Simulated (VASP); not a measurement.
# TmHOs in VASP: a series of runs, part 2 of 2

VASP 6.6.1.

## 4. Single point, PBE

This run uses another cell than the first one, of 17.17 Å³/atom.

INCAR reads:

```
SYSTEM = TmHOs
PREC = Accurate ; ENCUT = 600
EDIFF = 1E-6 ; ISMEAR = 0
SIGMA = 0.2 ; LREAL = .FALSE.
LASPH = .TRUE. ; NELM = 200
ALGO = Normal ; ISIF = 2
LWAVE = .FALSE. ; LCHARG = .TRUE.
GGA = PE ; LELF = .TRUE.
LVHAR = .TRUE. ; NBANDS = 16
GGA_COMPAT = .FALSE. ; LMAXMIX = 6
```

KPOINTS reads:

```
Automatic mesh
0
G
  6 6 5
  0 0 0
```

POSCAR reads:

```
TmHOs
1.0
    3.8620004140      0.0000000000      0.0000000000
    0.0000000000      3.8620004140      0.0000000000
    0.0000000000      0.0000000000      3.4536034675
Tm H Os
1 1 1
Direct
    0.0000000000      0.0000000000      0.5000000000
    0.5000000000      0.5000000000      0.0000000000
    0.5000000000      0.5000000000      0.5000000000
```

On the command line:

```
$ cat potpaw_PBE.64/Tm_3/POTCAR potpaw_PBE.64/H/POTCAR potpaw_PBE.64/Os/POTCAR > POTCAR
$ mpirun -np 1 vasp_std > vasp.out
```

Wall time 16 s (1 thread of Intel Xeon Platinum 8488C (Sapphire Rapids), shared host); peak memory 0.2 GiB.

It converged, with:

```
Free energy            : -17.7220 eV
Pressure               : 1.1 GPa
Band gap on the k mesh : zero (bands 9 and 10 overlap by 0.87 eV)
```

Stress tensor (GPa, compression positive):
```
1.26 0.00 0.00
0.00 1.26 0.00
0.00 0.00 0.69
```

Levels at points of the mesh, in eV from the Fermi level:
```
           k point  band 7  band 8  band 9  band 10  band 11  band 12
(0.00, 0.00, 0.00)   -2.34   -0.25   -0.25     0.30     5.74     5.74
(0.50, 0.00, 0.00)   -0.36   -0.33    0.07     0.26     0.91     2.15
(0.50, 0.50, 0.00)   -0.90   -0.90    0.22     0.31     1.00     1.00
```

Caveat: the k points lie up to 0.36 Å⁻¹ apart, too coarse for converged energies and pressures of a metal; spin-orbit coupling is left out, which moves the levels of the heavy elements; the 4f electrons are frozen in the core, so they carry no moment and show no levels.

## 5. Single point, PBE

This run uses another cell than the first one, of 13.70 Å³/atom.

INCAR reads:

```
SYSTEM = TmHOs
PREC = Accurate ; ENCUT = 600
EDIFF = 1E-6 ; ISMEAR = 0
SIGMA = 0.2 ; LREAL = .FALSE.
LASPH = .TRUE. ; NELM = 200
ALGO = Normal ; ISIF = 2
LWAVE = .FALSE. ; LCHARG = .FALSE.
GGA = PE ; NBANDS = 16
GGA_COMPAT = .FALSE. ; LMAXMIX = 6
```

KPOINTS is that of step 4.

POSCAR reads:

```
TmHOs
1.0
    2.3695883392     -2.3707172251      0.0000000000
    2.3695883392      2.3707172251      0.0000000000
    0.0000000000      0.0000000000      3.6593881176
Tm H Os
1 1 1
Direct
    0.5000000000      0.5000000000      0.5000000000
    0.0000000000      0.0000000000      0.5000000000
    0.0000000000      0.0000000000      0.0000000000
```

On the command line:

```
$ cat potpaw_PBE.64/Tm_3/POTCAR potpaw_PBE.64/H/POTCAR potpaw_PBE.64/Os/POTCAR > POTCAR
$ mpirun -np 1 vasp_std > vasp.out
```

Run time: 20 s. Hardware: 1 thread of Intel Xeon Platinum 8488C (Sapphire Rapids), shared host; peak memory 0.19 GiB.

It converged, with:

* Free energy: -19.8734 eV
* Pressure: 0.7 GPa
* Band gap on the k mesh: zero (bands 9 and 10 overlap by 1.84 eV)

Stress tensor (GPa, compression positive):
```
0.57 0.00 0.00
0.00 0.51 0.00
0.00 0.00 0.94
```

Levels at points of the mesh, in eV from the Fermi level:
```tsv
k point	band 7	band 8	band 9	band 10	band 11	band 12
(0.00, 0.00, 0.00)	-0.84	-0.83	-0.05	2.91	3.76	6.10
(0.50, 0.00, 0.00)	-1.25	-0.56	-0.23	0.93	1.72	1.94
(0.50, 0.50, 0.00)	-2.44	1.31	1.64	1.81	1.81	5.28
```

Caveat: spin-orbit coupling is left out, which moves the levels of the heavy elements; the 4f electrons are frozen in the core, so they carry no moment and show no levels.

## 6. Single point, PBE, collinear spin

This run uses another cell than the first one, of 13.70 Å³/atom.

INCAR reads:

```
PREC = Accurate
ENCUT = 600
EDIFF = 1E-6
ISMEAR = 0
SIGMA = 0.1
LREAL = False
LASPH = True
NELM = 200
ALGO = Normal
ISIF = 2
LWAVE = False
LCHARG = False
ISPIN = 2
MAGMOM = 0 0 1
LORBIT = 11
LMAXMIX = 6
GGA = PE
NBANDS = 20
GGA_COMPAT = False
```

KPOINTS reads:

```
Automatic mesh
0
Gamma
  6 6 6
```

POSCAR reads:

```
TmHOs
1.0
    3.3519023045      0.0000000000      0.0000000000
    0.0000000000      3.3519023045      0.0000000000
    0.0000000000      0.0000000000      3.6593881176
Tm H Os
1 1 1
Direct
    0.5000000000      0.5000000000      0.5000000000
    0.0000000000      0.0000000000      0.5000000000
    0.0000000000      0.0000000000      0.0000000000
```

Potentials or basis: VASP PAW PBE potentials, release 64 (Tm_3, H, Os), 4f in core.

On the command line:

```
$ cat potpaw_PBE.64/Tm_3/POTCAR potpaw_PBE.64/H/POTCAR potpaw_PBE.64/Os/POTCAR > POTCAR
$ mpirun -np 1 vasp_std > vasp.out
```

Wall time 72 s (1 thread of Intel Xeon Platinum 8259CL at 2.50GHz (Skylake/Cascade Lake), shared host); peak memory 0.23 GiB.

It converged, with:

* Free energy: -19.9459 eV
* Pressure: -0.7 GPa
* Band gap on the k mesh: zero (filled and empty bands overlap)
* Net moment: 0.00 μB per cell
* Valence electrons inside the program's atomic spheres: Tm 8.85; H 0.58; Os 7.20

Stress tensor (GPa, compression positive):
```
 2.89  0.00  0.00
 0.00  2.89  0.00
 0.00  0.00 -7.84
```

Levels at points of the mesh, in eV from the Fermi level:
Spin up:
```tsv
k point	band 6	band 7	band 8	band 9	band 10	band 11	band 12	band 13
(0.00, 0.00, 0.00)	-3.59	-1.17	-1.17	-0.31	2.61	3.44	5.77	6.70
(0.50, 0.00, 0.00)	-2.99	-1.59	-0.80	-0.58	0.66	1.45	1.64	2.13
(0.50, 0.50, 0.00)	-2.77	-2.77	1.06	1.32	1.52	1.52	5.03	6.70
(0.00, 0.00, 0.50)	-2.47	-1.25	-1.25	-1.01	0.11	0.25	3.20	3.20
(0.50, 0.00, 0.50)	-4.39	-2.34	-1.72	-1.07	1.20	1.32	3.29	6.09
(0.50, 0.50, 0.50)	-2.40	-2.11	-0.81	-0.66	-0.66	1.10	3.23	6.97
```
Spin down:
```csv
k point,band 7,band 8,band 9,band 10,band 11,band 12
"(0.00, 0.00, 0.00)",-1.17,-1.17,-0.31,2.61,3.44,5.77
"(0.50, 0.00, 0.00)",-1.59,-0.80,-0.58,0.66,1.44,1.64
"(0.50, 0.50, 0.00)",-2.77,1.06,1.32,1.52,1.52,5.03
"(0.00, 0.00, 0.50)",-1.25,-1.25,-1.01,0.11,0.25,3.20
"(0.50, 0.00, 0.50)",-2.34,-1.72,-1.07,1.20,1.32,3.29
"(0.50, 0.50, 0.50)",-2.11,-0.81,-0.66,-0.66,1.10,3.23
```

Caveat: the magnetic or orbital state may not be the lowest; spin-orbit coupling is left out, which moves the levels of the heavy elements; the 4f electrons are frozen in the core, so they carry no moment and show no levels.

## 7. Overview

| spin | cell | k mesh | smearing | gap on the mesh (eV) | pressure (GPa) |
| --- | --- | --- | --- | --- | --- |
| off | a = 3.455, b = 3.455, c = 3.487 Å, 3 atoms, atomic positions A | 5 × 5 × 5 | gaussian 0.2 eV | none | 1.1 |
| off | a = 3.083, b = 3.083, c = 4.185 Å, 3 atoms, atomic positions B | 6 × 6 × 5 | gaussian 0.2 eV | none | 0.4 |
| off | a = 3.862, b = 3.862, c = 3.454 Å, 3 atoms, atomic positions C | 6 × 6 × 5 | gaussian 0.2 eV | none | 1.1 |
| off | a = 3.352, b = 3.352, c = 3.659 Å, 3 atoms, atomic positions A | 6 × 6 × 5 | gaussian 0.2 eV | none | 0.7 |
| collinear | a = 3.352, b = 3.352, c = 3.659 Å, 3 atoms, atomic positions A | 6 × 6 × 6 | gaussian 0.1 eV | none | -0.7 |

Alike in all rows: task single point; level PBE; potentials or basis VASP PAW PBE potentials, release 64 (Tm_3, H, Os), 4f in core; cutoff (eV) 600.

Caveats: some runs use coarse meshes; spin-orbit coupling is left out, which moves the levels of the heavy elements; the 4f electrons are frozen in the core, so they carry no moment and show no levels; the magnetic or orbital state may not be the lowest (at least some runs).

Absolute energies hang on the potentials; compare differences alone.
